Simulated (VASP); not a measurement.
# AlNi3 (Fm-3m) in VASP: further runs

Runs on AlNi3. Level: PBE. Tasks: single point.

Everything below comes from runs of VASP 6.6.1. Logs are shortened: lines on timing, memory, paths and dates and some standing lists are left out, and cuts for length are marked.

## 1. The cell of the first run

It takes space group Fm-3m (No. 225, cubic). The conventional cell has a = 5.604 Å, b = 5.604 Å, c = 5.604 Å, α = 90.00°, β = 90.00°, γ = 90.00°. Al (site symmetry m-3m) has 14 Ni at 2.43 to 2.80 Å within 3.2 Å. Within 3.2 Å of Ni (site symmetry -43m) lie 4 Al at 2.43 Å and 10 Ni at 2.43 to 2.80 Å. Ni (site symmetry m-3m) has 8 Ni at 2.43 Å and 6 Al at 2.80 Å within 3.2 Å.

## 2. Single point, PBE, collinear spin, ferrimagnetic start

File INCAR:

```
SYSTEM = AlNi3
PREC = Accurate
ENCUT = 520
EDIFF = 1E-6
ISMEAR = 0
SIGMA = 0.1
LREAL = .FALSE.
LASPH = .TRUE.
NELM = 150
ALGO = Normal
ISIF = 2
LWAVE = .FALSE.
LCHARG = .FALSE.
ISPIN = 2
MAGMOM = 0 2 -2 2
LORBIT = 11
LMAXMIX = 4
GGA = PE
NBANDS = 28
```

File KPOINTS:

```
regular mesh
0
G
  6 6 6
  0 0 0
```

File POSCAR:

```
AlNi3
1.0
    0.0000000000      2.8018887000      2.8018887000
    2.8018887000      0.0000000000      2.8018887000
    2.8018887000      2.8018887000      0.0000000000
Al Ni
1 3
Direct
    0.5000000000      0.5000000000      0.5000000000
    0.2500000000      0.2500000000      0.2500000000
    0.0000000000      0.0000000000      0.0000000000
    0.7500000000      0.7500000000      0.7500000000
```

Potentials or basis: VASP PAW PBE potentials, release 64 (Al, Ni).

Command:

```console
cat potpaw_PBE.64/Al/POTCAR potpaw_PBE.64/Ni/POTCAR > POTCAR
mpirun -np 1 vasp_std > vasp.out
```

OUTCAR:

```text
SYSTEM = AlNi3
   PREC = Accurate
   ENCUT = 520
   EDIFF = 1E-6
   ISMEAR = 0
   LREAL = .FALSE.
   LASPH = .TRUE.
   NELM = 150
   ISIF = 2
   ISPIN = 2
   LORBIT = 11
   GGA = PE

 ion  position               nearest neighbor table
   1  0.500  0.500  0.500-   2 2.43   4 2.43   2 2.43   2 2.43   2 2.43   4 2.43   4 2.43   4 2.43
                             3 2.80   3 2.80   3 2.80   3 2.80   3 2.80   3 2.80
   2  0.250  0.250  0.250-   1 2.43   3 2.43   3 2.43   3 2.43   3 2.43   1 2.43   1 2.43   1 2.43
                             4 2.80   4 2.80   4 2.80   4 2.80   4 2.80   4 2.80
   3  0.000  0.000  0.000-   2 2.43   4 2.43   4 2.43   4 2.43   4 2.43   2 2.43   2 2.43   2 2.43
                             1 2.80   1 2.80   1 2.80   1 2.80   1 2.80   1 2.80
   4  0.750  0.750  0.750-   1 2.43   3 2.43   1 2.43   1 2.43   1 2.43   3 2.43   3 2.43   3 2.43
                             2 2.80   2 2.80   2 2.80   2 2.80   2 2.80   2 2.80

  LATTYP: Found a face centered cubic cell.
 ALAT       =     5.6037774000

  Lattice vectors:

 A1 = (   0.0000000000,   2.8018887000,   2.8018887000)
 A2 = (   2.8018887000,   0.0000000000,   2.8018887000)
 A3 = (   2.8018887000,   2.8018887000,   0.0000000000)

Analysis of symmetry for initial positions (statically):
=====================================================================
 Subroutine PRICEL returns:
 Original cell was already a primitive cell.

 Routine SETGRP: Setting up the symmetry group for a
 face centered cubic supercell.

 Subroutine GETGRP returns: Found 48 space group operations
 (whereof 48 operations were pure point group operations)
 out of a pool of 48 trial point group operations.

The static configuration has the point symmetry O_h .

Analysis of symmetry for dynamics (positions and initial velocities):
=====================================================================
 Subroutine PRICEL returns:
 Original cell was already a primitive cell.

 Routine SETGRP: Setting up the symmetry group for a
 face centered cubic supercell.

 Subroutine GETGRP returns: Found 48 space group operations
 (whereof 48 operations were pure point group operations)
 out of a pool of 48 trial point group operations.

The dynamic configuration has the point symmetry O_h .

Analysis of structural, dynamic, and magnetic symmetry:
=====================================================================
 Subroutine PRICEL returns:
 Original cell was already a primitive cell.

 Routine SETGRP: Setting up the symmetry group for a
 face centered cubic supercell.

 Subroutine GETGRP returns: Found 48 space group operations
 (whereof 48 operations were pure point group operations)
 out of a pool of 48 trial point group operations.

[... 128 lines left out ...]
  energy-cutoff  :      520.00
  volume of cell :       43.99
 maximum number of plane-waves:      1243
 NGX is ok and might be reduce to    30

 number of electron      33.0000016 magnetization      -0.0066417

 number of electron      33.0000016 magnetization       0.0011810

 Free energy of the ion-electron system (eV)
  ---------------------------------------------------
  ext. energy  EPLUGINS =         0.00000000
  ---------------------------------------------------
  free energy    TOTEN  =       -21.67786898 eV

  energy without entropy =      -21.66065179  energy(sigma->0) =      -21.66926039

 E-fermi :   9.9067     XC(G=0): -12.8136

 val. band max:        9.8698301883   @ k =  -0.3333   0.5000   0.1667
 cond. band min:       9.9226965185   @ k =   0.5000   0.5000   0.0000
 fundamental gap:      0.0528663302
 Fermi energy:         9.9066818721

 spin component 1

 k-point     1 :       0.0000    0.0000    0.0000
  band No.  band energies     occupation
      1      -0.2338      1.00000
      2       6.3609      1.00000
      3       6.3609      1.00000
      4       6.4828      1.00000
      5       6.4828      1.00000
      6       6.4828      1.00000
[... 485 lines left out ...]
     27      25.4388      0.00000
     28      26.5999      0.00000
 Fermi energy:         9.9066818721

 spin component 2

 k-point     1 :       0.0000    0.0000    0.0000
  band No.  band energies     occupation
      1      -0.2338      1.00000
      2       6.3612      1.00000
      3       6.3612      1.00000
      4       6.4830      1.00000
      5       6.4830      1.00000
      6       6.4830      1.00000
[... 485 lines left out ...]
     27      25.4388      0.00000
     28      26.5999      0.00000

------------------------ aborting loop because EDIFF is reached ----------------------------------------

  FORCE on cell =-STRESS in cart. coord.  units (eV):
  Direction    XX          YY          ZZ          XY          YZ          ZX
  --------------------------------------------------------------------------------------
  -------------------------------------------------------------------------------------
  Total        1.9297000      1.9297000      1.9297000     -0.0000000     -0.0000000      0.0000000
  in kB       70.2777345     70.2777345     70.2777345     -0.0000000     -0.0000000      0.0000000
  external PRESSURE =      70.2777345 kB  Pullay stress =       0.0000000 kB

 VOLUME and BASIS-vectors are now :
 -----------------------------------------------------------------------------
  energy-cutoff  :      520.00
  volume of cell :       43.99
      direct lattice vectors                 reciprocal lattice vectors
     0.000000000  2.801888700  2.801888700    -0.178451057  0.178451057  0.178451057
     2.801888700  0.000000000  2.801888700     0.178451057 -0.178451057  0.178451057
     2.801888700  2.801888700  0.000000000     0.178451057  0.178451057 -0.178451057

 POSITION                                       TOTAL-FORCE (eV/Angst)
 -----------------------------------------------------------------------------------
      2.80189      2.80189      2.80189         0.000000      0.000000      0.000000
      1.40094      1.40094      1.40094         0.000000     -0.000000      0.000000
      0.00000      0.00000      0.00000         0.000000      0.000000      0.000000
      4.20283      4.20283      4.20283        -0.000000     -0.000000     -0.000000
 -----------------------------------------------------------------------------------
    total drift:                                0.000000     -0.000000      0.000000

  FREE ENERGIE OF THE ION-ELECTRON SYSTEM (eV)
  ---------------------------------------------------
  free  energy   TOTEN  =       -21.6778689846 eV

  energy  without entropy=      -21.6606517925  energy(sigma->0) =      -21.66926039

 total charge

# of ion       s       p       d       tot
------------------------------------------
    1        0.407   0.417   0.000   0.824
    2        0.484   0.529   8.444   9.457
    3        0.489   0.507   8.408   9.404
    4        0.484   0.529   8.444   9.457
--------------------------------------------------
tot          1.863   1.982  25.297  29.142

 magnetization (x)

# of ion       s       p       d       tot
------------------------------------------
    1       -0.000  -0.000   0.000  -0.000
    2        0.000  -0.000   0.000   0.000
    3       -0.000  -0.000   0.000   0.000
    4        0.000  -0.000   0.000   0.000
--------------------------------------------------
tot          0.000  -0.000   0.001   0.001
```

Wall time 26 s (1 thread of Intel Xeon 6975P-C (Granite Rapids), shared host); peak memory 0.19 GiB.

What came out:

```yaml
Free_energy: -21.6779 eV
Pressure: 7.0 GPa
Net_moment: 0.00 μB per cell
Valence_electrons_inside_the_program's_atomic_spheres: Al 0.82; Ni 9.46, 9.40 (each value once)
```

Caveat: the cell stands under pressure; the moments typed at the start vanished in this run.

## 3. Single point, PBE, collinear spin, ferrimagnetic start

This run uses another cell than the first one, of 11.39 Å³/atom.

File INCAR:

```
SYSTEM = AlNi3
  ALGO = Normal
  EDIFF = 1E-6
  ENCUT = 520
  GGA = PE
  ISIF = 2
  ISMEAR = 0
  ISPIN = 2
  LASPH = .TRUE.
  LCHARG = .TRUE.
  LELF = .TRUE.
  LMAXMIX = 4
  LORBIT = 11
  LREAL = .FALSE.
  LVHAR = .TRUE.
  LWAVE = .FALSE.
  MAGMOM = 0 2 -2 2
  NBANDS = 28
  NELM = 150
  PREC = Accurate
  SIGMA = 0.1
```

File KPOINTS:

```
k-points
0
G
  6 6 6
  0 0 0
```

File POSCAR:

```
AlNi3
1.0
    0.0000000000      2.8349965488      2.8349965488
    2.8349965488      0.0000000000      2.8349965488
    2.8349965488      2.8349965488      0.0000000000
Al Ni
1 3
Direct
    0.5000000000      0.5000000000      0.5000000000
    0.2500000000      0.2500000000      0.2500000000
    0.0000000000      0.0000000000      0.0000000000
    0.7500000000      0.7500000000      0.7500000000
```

Potentials or basis: VASP PAW PBE potentials, release 64 (Al, Ni).

Command:

```console
cat potpaw_PBE.64/Al/POTCAR potpaw_PBE.64/Ni/POTCAR > POTCAR
mpirun -np 1 vasp_std > vasp.out
```

OUTCAR:

```text
SYSTEM = AlNi3
   EDIFF = 1E-6
   ENCUT = 520
   GGA = PE
   ISIF = 2
   ISMEAR = 0
   ISPIN = 2
   LASPH = .TRUE.
   LORBIT = 11
   LREAL = .FALSE.
   NELM = 150
   PREC = Accurate

 ion  position               nearest neighbor table
   1  0.500  0.500  0.500-   2 2.46   2 2.46   2 2.46   2 2.46   4 2.46   4 2.46   4 2.46   4 2.46
                             3 2.83   3 2.83   3 2.83   3 2.83   3 2.83   3 2.83
   2  0.250  0.250  0.250-   3 2.46   3 2.46   3 2.46   1 2.46   3 2.46   1 2.46   1 2.46   1 2.46
                             4 2.83   4 2.83   4 2.83   4 2.83   4 2.83   4 2.83
   3  0.000  0.000  0.000-   4 2.46   4 2.46   4 2.46   2 2.46   4 2.46   2 2.46   2 2.46   2 2.46
                             1 2.83   1 2.83   1 2.83   1 2.83   1 2.83   1 2.83
   4  0.750  0.750  0.750-   1 2.46   1 2.46   1 2.46   1 2.46   3 2.46   3 2.46   3 2.46   3 2.46
                             2 2.83   2 2.83   2 2.83   2 2.83   2 2.83   2 2.83

  LATTYP: Found a face centered cubic cell.
 ALAT       =     5.6699930976

  Lattice vectors:

[... 1195 lines left out ...]

  FORCE on cell =-STRESS in cart. coord.  units (eV):
  Direction    XX          YY          ZZ          XY          YZ          ZX
  --------------------------------------------------------------------------------------
  -------------------------------------------------------------------------------------
  Total        0.0476270      0.0476270      0.0476270     -0.0000000     -0.0000000      0.0000000
  in kB        1.6744663      1.6744663      1.6744663     -0.0000000     -0.0000000      0.0000000
  external PRESSURE =       1.6744663 kB  Pullay stress =       0.0000000 kB

 VOLUME and BASIS-vectors are now :
 -----------------------------------------------------------------------------
  energy-cutoff  :      520.00
  volume of cell :       45.57
      direct lattice vectors                 reciprocal lattice vectors
     0.000000000  2.834996549  2.834996549    -0.176367058  0.176367058  0.176367058
     2.834996549  0.000000000  2.834996549     0.176367058 -0.176367058  0.176367058
     2.834996549  2.834996549  0.000000000     0.176367058  0.176367058 -0.176367058

 POSITION                                       TOTAL-FORCE (eV/Angst)
 -----------------------------------------------------------------------------------
      2.83500      2.83500      2.83500         0.000000      0.000000      0.000000
      1.41750      1.41750      1.41750         0.000000      0.000000      0.000000
      0.00000      0.00000      0.00000         0.000000      0.000000      0.000000
      4.25249      4.25249      4.25249        -0.000000     -0.000000     -0.000000
 -----------------------------------------------------------------------------------
    total drift:                                0.000000     -0.000000      0.000000

  FREE ENERGIE OF THE ION-ELECTRON SYSTEM (eV)
  ---------------------------------------------------
  free  energy   TOTEN  =       -21.7120046964 eV

  energy  without entropy=      -21.6940886359  energy(sigma->0) =      -21.70304667

 total charge

# of ion       s       p       d       tot
------------------------------------------
    1        0.402   0.402   0.000   0.804
    2        0.470   0.498   8.426   9.394
    3        0.474   0.477   8.390   9.340
    4        0.470   0.498   8.426   9.394
--------------------------------------------------
tot          1.815   1.875  25.243  28.932

 magnetization (x)

# of ion       s       p       d       tot
------------------------------------------
    1        0.000   0.000   0.000   0.000
    2        0.000  -0.000   0.000   0.000
    3       -0.000  -0.000  -0.000  -0.000
    4        0.000  -0.000   0.000   0.000
--------------------------------------------------
tot          0.000  -0.000   0.000   0.000
```

Wall time 24 s (1 thread of Intel Xeon 6975P-C (Granite Rapids), shared host); peak memory 0.19 GiB.

Results:

* Free energy: -21.7120 eV
* Pressure: 0.2 GPa
* Net moment: 0.00 μB per cell
* Valence electrons inside the program's atomic spheres: Al 0.80; Ni 9.39, 9.34 (each value once)

Levels at points of the mesh, in eV from the Fermi level:
Spin up:
| k point | band 14 | band 15 | band 16 | band 17 | band 18 | band 19 |
| --- | --- | --- | --- | --- | --- | --- |
| (0.00, 0.00, 0.00) | -0.48 | -0.45 | -0.45 | 5.41 | 5.41 | 5.41 |
| (0.50, 0.00, 0.00) | -0.56 | -0.40 | -0.40 | -0.09 | 4.32 | 4.32 |
| (0.50, 0.50, 0.00) | -0.66 | -0.51 | -0.32 | -0.28 | -0.28 | 0.01 |
Spin down:
| k point | band 12 | band 13 | band 14 | band 15 | band 16 | band 17 | band 18 | band 19 | band 20 | band 21 |
| --- | --- | --- | --- | --- | --- | --- | --- | --- | --- | --- |
| (0.00, 0.00, 0.00) | -0.81 | -0.48 | -0.48 | -0.45 | -0.45 | 5.41 | 5.41 | 5.41 | 5.78 | 5.78 |
| (0.50, 0.00, 0.00) | -1.59 | -0.56 | -0.56 | -0.40 | -0.40 | -0.09 | 4.32 | 4.32 | 4.68 | 4.68 |
| (0.50, 0.50, 0.00) | -1.06 | -0.95 | -0.66 | -0.51 | -0.32 | -0.28 | -0.28 | 0.01 | 4.17 | 4.50 |

Caveat: the moments typed at the start vanished in this run.

## 4. Single point, PBE

This run uses another cell than the first one, of 11.41 Å³/atom.

File INCAR:

```
SYSTEM = AlNi3
ALGO = Fast
EDIFF = 1E-7
ENCUT = 520
GGA = PE
ISIF = 2
ISMEAR = 0
LASPH = .True.
LCHARG = .False.
LREAL = .False.
LWAVE = .False.
NBANDS = 24
NELM = 80
PREC = Accurate
SIGMA = 0.1
```

File KPOINTS:

```
k-points
0
Gamma
  14 14 14
  0 0 0
```

File POSCAR:

```
AlNi3
1.0
    0.0000000000      2.8361529886      2.8361529886
    2.8361529886      0.0000000000      2.8361529886
    2.8361529886      2.8361529886      0.0000000000
Al Ni
1 3
Direct
    0.5000000000      0.5000000000      0.5000000000
    0.2500000000      0.2500000000      0.2500000000
    0.0000000000      0.0000000000      0.0000000000
    0.7500000000      0.7500000000      0.7500000000
```

Potentials or basis: VASP PAW PBE potentials, release 64 (Al, Ni).

Command:

```console
cat potpaw_PBE.64/Al/POTCAR potpaw_PBE.64/Ni/POTCAR > POTCAR
mpirun -np 1 vasp_std > vasp.out
```

OUTCAR:

```text
SYSTEM = AlNi3
   EDIFF = 1E-7
   ENCUT = 520
   GGA = PE
   ISIF = 2
   ISMEAR = 0
   LASPH = .True.
   LREAL = .False.
   NELM = 80
   PREC = Accurate

 ion  position               nearest neighbor table
   1  0.500  0.500  0.500-   2 2.46   2 2.46   2 2.46   4 2.46   4 2.46   4 2.46   4 2.46   2 2.46
                             3 2.84   3 2.84   3 2.84   3 2.84   3 2.84   3 2.84
   2  0.250  0.250  0.250-   3 2.46   3 2.46   3 2.46   1 2.46   1 2.46   1 2.46   3 2.46   1 2.46
[... 849 lines left out ...]

 [... further k-points ...]
[... 5 lines left out ...]
  --------------------------------------------------------------------------------------
  -------------------------------------------------------------------------------------
  Total       -0.0002602     -0.0002602     -0.0002602      0.0000000      0.0000000      0.0000000
  in kB       -0.0091356     -0.0091356     -0.0091356      0.0000000      0.0000000      0.0000000
  external PRESSURE =      -0.0091356 kB  Pullay stress =       0.0000000 kB

 VOLUME and BASIS-vectors are now :
 -----------------------------------------------------------------------------
  energy-cutoff  :      520.00
  volume of cell :       45.63
      direct lattice vectors                 reciprocal lattice vectors
     0.000000000  2.836152989  2.836152989    -0.176295144  0.176295144  0.176295144
     2.836152989  0.000000000  2.836152989     0.176295144 -0.176295144  0.176295144
     2.836152989  2.836152989  0.000000000     0.176295144  0.176295144 -0.176295144

 POSITION                                       TOTAL-FORCE (eV/Angst)
 -----------------------------------------------------------------------------------
      2.83615      2.83615      2.83615        -0.000000     -0.000000      0.000000
      1.41808      1.41808      1.41808         0.000000     -0.000000     -0.000000
      0.00000      0.00000      0.00000        -0.000000     -0.000000      0.000000
      4.25423      4.25423      4.25423        -0.000000      0.000000      0.000000
 -----------------------------------------------------------------------------------
    total drift:                                0.000000     -0.000000      0.000000

  FREE ENERGIE OF THE ION-ELECTRON SYSTEM (eV)
  ---------------------------------------------------
  free  energy   TOTEN  =       -21.6961619909 eV

  energy  without entropy=      -21.6822539649  energy(sigma->0) =      -21.68920798
```

OSZICAR:

```text
N       E                     dE             d eps       ncg     rms          rms(c)
DAV:   1     0.186867574771E+03    0.18687E+03   -0.14347E+04  5040   0.175E+03
DAV:   2    -0.162733411040E+02   -0.20314E+03   -0.19145E+03  4992   0.319E+02
DAV:   3    -0.250169346313E+02   -0.87436E+01   -0.83244E+01  6128   0.909E+01
[... 10 lines left out ...]
RMM:  14    -0.216961587361E+02   -0.20619E-04   -0.24546E-04  6555   0.989E-02    0.151E-02
RMM:  15    -0.216961622625E+02   -0.35265E-05   -0.44234E-05  7086   0.414E-02    0.142E-02
RMM:  16    -0.216961616739E+02    0.58864E-06   -0.43019E-06  6140   0.167E-02    0.319E-03
RMM:  17    -0.216961617650E+02   -0.91102E-07   -0.13159E-06  5699   0.631E-03    0.390E-03
RMM:  18    -0.216961619090E+02   -0.14403E-06   -0.16381E-07  3324   0.329E-03    0.443E-03
RMM:  19    -0.216961619909E+02   -0.81835E-07   -0.71168E-08  3026   0.290E-03
   1 F= -.21696162E+02 E0= -.21689208E+02  d E =-.139080E-01
```

stdout:

```text
POSCAR found type information on POSCAR AlNi
 POSCAR found :  2 types and       4 ions
 scaLAPACK will be used
 LDA part: xc-table for (Slater+PW92), standard interpolation
 POSCAR, INCAR and KPOINTS ok, starting setup
 FFT: planning ... GRIDC
 FFT: planning ... GRID_SOFT
 FFT: planning ... GRID
 WAVECAR not read
 entering main loop
```

Wall time 72 s (1 thread of Intel Xeon 6975P-C (Granite Rapids), shared host); peak memory 0.23 GiB.

Results:

* Free energy: -21.6962 eV
* Pressure: 0.0 GPa
* Band gap on the k mesh: zero (an odd number of electrons rules out a gap without spin polarisation)

Spin polarisation is off, so any magnetic state and its effect on volume and gap are missing.

The gap in the log of VASP goes by the Fermi energy; the results here count the filled bands.